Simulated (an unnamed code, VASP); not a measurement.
# MoS2 in VASP and in the unnamed code

POSCAR

```
MoS2
1.0
    3.1730199293      0.0000000000      0.0000000000
   -1.5865099647      2.7479158655      0.0000000000
    0.0000000000      0.0000000000     12.0628190804
Mo S
2 4
Direct
    0.3333333333      0.6666666667      0.2500000000
    0.6666666667      0.3333333333      0.7500000000
    0.6666666667      0.3333333333      0.3786099246
    0.6666666667      0.3333333333      0.1213900754
    0.3333333333      0.6666666667      0.8786099246
    0.3333333333      0.6666666667      0.6213900754
```

INCAR.step1

```
ALGO = Normal
EDIFF = 1E-4
ENCUT = 520
GGA = PE
ISMEAR = 0
LASPH = True
LCHARG = False
LREAL = False
LWAVE = True
NBANDS = 35
NELM = 60
PREC = Accurate
SIGMA = 0.01
```

INCAR.step2

```
ALGO = Normal
EDIFF = 1E-7
ENCUT = 520
ISIF = 2
ISMEAR = 0
ISTART = 1
LASPH = True
LCHARG = False
LMIXTAU = True
LREAL = False
LWAVE = False
METAGGA = R2SCAN
NBANDS = 35
NELM = 60
PREC = Accurate
SIGMA = 0.01
```

File KPOINTS:

```
k-points
0
Gamma
  12 12 2
```

Input for the unnamed code:

```yaml
crystal:
  lattice:
    - [3.1730199293, 0.0, 0.0]
    - [-1.5865099647, 2.7479158655, 0.0]
    - [0.0, 0.0, 12.0628190804]
  atoms:
    - { symbol: Mo, position: [0.3333333333, 0.6666666667, 0.25] }
    - { symbol: Mo, position: [0.6666666667, 0.3333333333, 0.75] }
    - { symbol: S, position: [0.6666666667, 0.3333333333, 0.3786099246] }
    - { symbol: S, position: [0.6666666667, 0.3333333333, 0.1213900754] }
    - { symbol: S, position: [0.3333333333, 0.6666666667, 0.8786099246] }
    - { symbol: S, position: [0.3333333333, 0.6666666667, 0.6213900754] }
kpoints:
  mp_grid: { grid: [12, 12, 2] }
  band_path:
    path:
      - [0.0, 0.0, 0.0]
      - [0.5, 0.0, 0.0]
      - [0.3333333333, 0.3333333333, 0.0]
      - [0.0, 0.0, 0.5]
      - [0.5, 0.0, 0.5]
      - [0.3333333333, 0.3333333333, 0.5]
      - [0.177083, 0.177083, 0.0]
    npoints: 1
hamiltonian:
  xc: r2scan
scf:
  occupations: { method: fixed }
  n_extra_bands: 5
output:
  forces: true
  stress: true
  eigenvalues: true
  write_density: true
  write_potential: true
  elf: true
  volumetric_format: npy
```

Change from the starting cell: uniaxial_z strain -3.0%.

Alike in both runs: task single point; functional r2SCAN; k mesh 12 × 12 × 2; no spin polarisation.

|  | VASP | unnamed code |
| --- | --- | --- |
| version | VASP 6.6.1 | unnamed code |
| potentials or method | VASP PAW PBE potentials, release 64 (Mo_sv, S) | plane waves, PAW |
| plane-wave cutoff (eV) | 520 | 500 |
| occupations | gaussian, width 0.01 eV | fixed |
| valence electrons in the cell | 52 | 52 |

```csv
,VASP,unnamed code,unnamed code less VASP
gap on the k mesh at the Fermi level (eV),0.89,0.88,-0.013
pressure (GPa),2.2,2.1,-0.05
"traceless stress, the component that is largest in VASP (GPa)",0.86,0.92,+0.059
rms of the force components (eV/Å),0.025,0.027,+0.0017
```

VASP's potentials were made for PBE, not for r2SCAN. Atom by atom the forces differ by 0.002 eV/Å (rms over components).

Run times:

- unnamed code: 6.7 s of wall time on 2 threads of an AMD EPYC 7R13 (Zen 3), started by `dft run input.yaml --threads 2 --pin off --max-ram 20275MiB --backend cpu --events-out ev --progress --plain --runs-dir out`.

Each time is that of a single run on a shared host, so it is rough. A time includes anything else that the run computed. The unnamed code was a development build. These times show the scale of the cost.
